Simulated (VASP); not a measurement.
# S (Fm-3m) in VASP: further runs, part 2 of 2

VASP 6.6.1.

## Step 3: Electric field gradients, PBEsol (16.49 Å³/atom)

This run uses another cell than the first one, of 16.49 Å³/atom.

Contents of INCAR:

```
SYSTEM = S
PREC = Accurate ; ENCUT = 400
EDIFF = 1E-8 ; ISMEAR = -1
SIGMA = 0.03 ; LREAL = .False.
LASPH = .True. ; NELM = 120
ALGO = Normal ; ISIF = 2
LWAVE = .False. ; LCHARG = .False.
GGA = PS ; LEFG = .True.
NBANDS = 9 ; GGA_COMPAT = .False.
```

Contents of KPOINTS:

```
Automatic mesh
0
Gamma
  16 16 16
  0 0 0
```

Contents of POSCAR:

```
S
1.0
    0.0000000000      2.0201978120      2.0201978120
    2.0201978120      0.0000000000      2.0201978120
    2.0201978120      2.0201978120      0.0000000000
S
1
Direct
    0.0000000000      0.0000000000      0.0000000000
```

Potentials or basis: VASP PAW PBE potentials, release 64 (S).

Started as:

```console
cat potpaw_PBE.64/S/POTCAR > POTCAR
mpirun -np 1 vasp_std > vasp.out
```

OUTCAR:

```text
SYSTEM = S
   PREC = Accurate
   ENCUT = 400
   EDIFF = 1E-8
   ISMEAR = -1
   LREAL = .False.
   LASPH = .True.
   NELM = 120
   ISIF = 2
   GGA = PS

 ion  position               nearest neighbor table
   1  0.000  0.000  0.000-

  LATTYP: Found a face centered cubic cell.
 ALAT       =     4.0403956240

  Lattice vectors:

 A1 = (   0.0000000000,   2.0201978120,   2.0201978120)
 A2 = (   2.0201978120,   0.0000000000,   2.0201978120)
 A3 = (   2.0201978120,   2.0201978120,   0.0000000000)

Analysis of symmetry for initial positions (statically):
=====================================================================
 Subroutine PRICEL returns:
 Original cell was already a primitive cell.

 Routine SETGRP: Setting up the symmetry group for a
 face centered cubic supercell.

 Subroutine GETGRP returns: Found 48 space group operations
 (whereof 48 operations were pure point group operations)
 out of a pool of 48 trial point group operations.

The static configuration has the point symmetry O_h .

Analysis of symmetry for dynamics (positions and initial velocities):
=====================================================================
 Subroutine PRICEL returns:
 Original cell was already a primitive cell.

 Routine SETGRP: Setting up the symmetry group for a
 face centered cubic supercell.

 Subroutine GETGRP returns: Found 48 space group operations
 (whereof 48 operations were pure point group operations)
 out of a pool of 48 trial point group operations.

The dynamic configuration has the point symmetry O_h .

[... 152 lines left out ...]
      1      -9.5092      2.00000
      2       9.8314      0.00000
      3       9.8314      0.00000
      4       9.8314      0.00000
      5      18.9079      0.00000
      6      18.9079      0.00000
      7      18.9079      0.00000
      8      20.4078      0.00000
      9      24.1249      0.00000
[... 265 lines left out ...]
 k-point    24 :      -0.0625    0.0625    0.0000
  band No.  band energies     occupation
      1      -9.2728      2.00000
      2       8.7574      0.00000
      3       9.3361      0.00000
      4       9.8075      0.00000
      5      18.4336      0.00000
      6      19.1608      0.00000
      7      19.3890      0.00000
      8      21.2062      0.00000
      9      23.0361      0.00000

 [... further k-points ...]

------------------------ aborting loop because EDIFF is reached ----------------------------------------

  FORCE on cell =-STRESS in cart. coord.  units (eV):
  Direction    XX          YY          ZZ          XY          YZ          ZX
  --------------------------------------------------------------------------------------
  -------------------------------------------------------------------------------------
  Total       -0.7997426     -0.7997426     -0.7997426     -0.0000000     -0.0000000      0.0000000
  in kB      -77.7050315    -77.7050315    -77.7050315     -0.0000000     -0.0000000      0.0000000
  external PRESSURE =     -77.7050315 kB  Pullay stress =       0.0000000 kB

 VOLUME and BASIS-vectors are now :
 -----------------------------------------------------------------------------
  energy-cutoff  :      400.00
  volume of cell :       16.49
      direct lattice vectors                 reciprocal lattice vectors
     0.000000000  2.020197812  2.020197812    -0.247500516  0.247500516  0.247500516
     2.020197812  0.000000000  2.020197812     0.247500516 -0.247500516  0.247500516
     2.020197812  2.020197812  0.000000000     0.247500516  0.247500516 -0.247500516

 POSITION                                       TOTAL-FORCE (eV/Angst)
 -----------------------------------------------------------------------------------
      0.00000      0.00000      0.00000        -0.000000     -0.000000      0.000000
 -----------------------------------------------------------------------------------
    total drift:                                0.000000     -0.000000     -0.000000

  FREE ENERGIE OF THE ION-ELECTRON SYSTEM (eV)
  ---------------------------------------------------
  free  energy   TOTEN  =        -3.3025668765 eV

  energy  without entropy=       -3.3008196498  energy(sigma->0) =       -3.30169326

 Electric field gradients (V/A^2)
---------------------------------------------------------------------
 ion       V_xx      V_yy      V_zz      V_xy      V_xz      V_yz
---------------------------------------------------------------------
   1      -0.000    -0.000    -0.000     0.000     0.000     0.000
---------------------------------------------------------------------

 Electric field gradients after diagonalization (V/A^2)
 (convention: |V_zz| > |V_xx| > |V_yy|)
----------------------------------------------------------------------
 ion       V_xx      V_yy      V_zz     asymmetry (V_yy - V_xx)/ V_zz
----------------------------------------------------------------------
   1      -0.000    -0.000     0.001       0.000
----------------------------------------------------------------------

           NMR quadrupolar parameters

 Cq : quadrupolar parameter    Cq=e*Q*V_zz/h
 eta: asymmetry parameters     (V_yy - V_xx)/ V_zz
 Q  : nuclear electric quadrupole moment in mb (millibarn)
----------------------------------------------------------------------
 ion       Cq(MHz)       eta       Q (mb)
----------------------------------------------------------------------
   1       0.000       0.000       1.000
----------------------------------------------------------------------
```

stdout:

```text
POSCAR found type information on POSCAR S
 POSCAR found :  1 types and       1 ions
 scaLAPACK will be used
 -----------------------------------------------------------------------------
|                                                                             |
|                                                                             |
|     You enforced a specific xc type in the INCAR file but a different       |
|     I HOPE YOU KNOW WHAT YOU ARE DOING!                                     |
|                                                                             |
 -----------------------------------------------------------------------------

 LDA part: xc-table for (Slater+PW92), standard interpolation
 POSCAR, INCAR and KPOINTS ok, starting setup
 FFT: planning ... GRIDC
 FFT: planning ... GRID_SOFT
 FFT: planning ... GRID
 WAVECAR not read
 entering main loop
ion   1
```

It took 22 s on 1 thread of Intel Xeon 8259CL, shared host; peak memory 0.13 GiB.

Results:

| Quantity | Value |
| --- | --- |
| Free energy | -3.3026 eV |
| Pressure | -7.8 GPa |
| Band gap on the k mesh | zero (bands 3 and 4 overlap by 5.40 eV) |
| Largest electric field gradient by atom | under 0.05 V/Å² on every atom |

Caveat: the cell stands under tension; the PAW data sets were made with another functional, which shifts forces and pressure a little.

## Step 4: Electric field gradients, r2SCAN

Contents of POSCAR:

```
S
1.0
    0.0000000000      1.9939585068      1.9939585068
    1.9939585068      0.0000000000      1.9939585068
    1.9939585068      1.9939585068      0.0000000000
S
1
Direct
    0.0000000000      0.0000000000      0.0000000000
```

Contents of INCAR.step1:

```
PREC = Accurate
ENCUT = 440
ISMEAR = -1
SIGMA = 0.03
LREAL = F
LASPH = T
NELM = 120
NBANDS = 9
GGA = PE
ALGO = Normal
EDIFF = 1E-5
LWAVE = T
LCHARG = F
GGA_COMPAT = F
```

Contents of INCAR.step2:

```
PREC = Accurate
ENCUT = 440
EDIFF = 1E-8
ISMEAR = -1
SIGMA = 0.03
LREAL = F
LASPH = T
NELM = 120
ALGO = Normal
ISIF = 2
LWAVE = F
LCHARG = F
METAGGA = R2SCAN
LMIXTAU = T
LEFG = T
NBANDS = 9
ISTART = 1
GGA_COMPAT = F
```

Contents of KPOINTS:

```
Automatic mesh
0
Gamma
  16 16 16
```

Potentials or basis: VASP PAW PBE potentials, release 64 (S).

Started as:

```console
cat potpaw_PBE.64/S/POTCAR > POTCAR
cp INCAR.step1 INCAR
mpirun -np 1 vasp_std > vasp.out
cp INCAR.step2 INCAR
mpirun -np 1 vasp_std > vasp.out
```

OUTCAR:

```text
PREC = Accurate
   ENCUT = 440
   EDIFF = 1E-8
   ISMEAR = -1
   LREAL = F
   LASPH = T
   NELM = 120
   ISIF = 2
   METAGGA = R2SCAN
   ISTART = 1

 ion  position               nearest neighbor table
   1  0.000  0.000  0.000-

  LATTYP: Found a face centered cubic cell.
 ALAT       =     3.9879170136

  Lattice vectors:

[... 493 lines left out ...]
      0.00000      0.00000      0.00000         0.000000      0.000000      0.000000
 -----------------------------------------------------------------------------------
    total drift:                               -0.000000     -0.000000     -0.000000

  FREE ENERGIE OF THE ION-ELECTRON SYSTEM (eV)
  ---------------------------------------------------
  free  energy   TOTEN  =        -6.5659025482 eV

  energy  without entropy=       -6.5643924870  energy(sigma->0) =       -6.56514752

 Electric field gradients (V/A^2)
---------------------------------------------------------------------
 ion       V_xx      V_yy      V_zz      V_xy      V_xz      V_yz
---------------------------------------------------------------------
   1       0.000    -0.000    -0.000     0.000     0.000     0.000
---------------------------------------------------------------------

 Electric field gradients after diagonalization (V/A^2)
 (convention: |V_zz| > |V_xx| > |V_yy|)
----------------------------------------------------------------------
 ion       V_xx      V_yy      V_zz     asymmetry (V_yy - V_xx)/ V_zz
----------------------------------------------------------------------
   1      -0.000    -0.000     0.001       0.000
----------------------------------------------------------------------

           NMR quadrupolar parameters

 Cq : quadrupolar parameter    Cq=e*Q*V_zz/h
 eta: asymmetry parameters     (V_yy - V_xx)/ V_zz
 Q  : nuclear electric quadrupole moment in mb (millibarn)
----------------------------------------------------------------------
 ion       Cq(MHz)       eta       Q (mb)
----------------------------------------------------------------------
   1       0.000       0.000       1.000
----------------------------------------------------------------------
```

OUTCAR.step1:

```text
PREC = Accurate
   ENCUT = 440
   ISMEAR = -1
   LREAL = F
   LASPH = T
   NELM = 120
[... 501 lines left out ...]

 POSITION                                       TOTAL-FORCE (eV/Angst)
 -----------------------------------------------------------------------------------
      0.00000      0.00000      0.00000         0.000000      0.000000      0.000000
 -----------------------------------------------------------------------------------
    total drift:                                0.000000     -0.000000     -0.000000

  FREE ENERGIE OF THE ION-ELECTRON SYSTEM (eV)
  ---------------------------------------------------
  free  energy   TOTEN  =        -2.8362276811 eV

  energy  without entropy=       -2.8345638147  energy(sigma->0) =       -2.83539575
```

OSZICAR.step1:

```text
N       E                     dE             d eps       ncg     rms          rms(c)
DAV:   1     0.657904190458E+01    0.65790E+01   -0.26761E+03  2691   0.487E+02
DAV:   2    -0.266052079412E+01   -0.92396E+01   -0.89039E+01  3902   0.705E+01
DAV:   3    -0.283852214252E+01   -0.17800E+00   -0.17734E+00  3069   0.864E+00
DAV:   4    -0.283899147239E+01   -0.46933E-03   -0.46928E-03  3606   0.522E-01
DAV:   5    -0.283899216726E+01   -0.69487E-06   -0.69510E-06  3069   0.161E-02    0.767E+00
DAV:   6    -0.283649501419E+01    0.24972E-02   -0.38898E-03  2871   0.344E-01    0.458E+00
DAV:   7    -0.283628292865E+01    0.21209E-03   -0.59510E-03  2776   0.444E-01    0.136E-01
DAV:   8    -0.283622685832E+01    0.56070E-04   -0.29722E-04  2862   0.941E-02    0.186E-02
DAV:   9    -0.283622768111E+01   -0.82280E-06   -0.22672E-06  1794   0.120E-02
   1 F= -.28362277E+01 E0= -.28353957E+01  d E =-.166387E-02
```

Wall time 2 min (1 thread of Intel Xeon 8259CL, shared host); peak memory 0.13 GiB.

What came out:

```
Free energy                             : -6.5659 eV
Pressure                                : 0.7 GPa
Band gap on the k mesh                  : zero (bands 3 and 4 overlap by 5.95 eV)
Largest electric field gradient by atom : under 0.05 V/Å² on every atom
```

Caveat: the PAW data sets were made with another functional, which shifts forces and pressure a little.

## Step 5: Summary

```csv
level,potentials or basis,cell,cutoff (eV),gap on the mesh (eV),pressure (GPa)
LDA,"VASP PAW LDA potentials, release 64 (S)","a = 2.820 Å, angles 60.0°, 1 atom",400,none,-6.5
PBEsol,"VASP PAW PBE potentials, release 64 (S)","a = 2.857 Å, angles 60.0°, 1 atom",400,none,-7.8
r2SCAN,"VASP PAW PBE potentials, release 64 (S)","a = 2.820 Å, angles 60.0°, 1 atom",440,none,0.7
```

Alike in all rows: task electric field gradients; no spin polarisation; k mesh 16 × 16 × 16; smearing fermi-dirac 0.03 eV.

Caveats: the cell stands under tension (at least some runs); the PAW data sets were made with another functional, which shifts forces and pressure a little (at least some runs).

Total energies depend on the potentials used, so only differences within one code and one set of settings carry meaning.
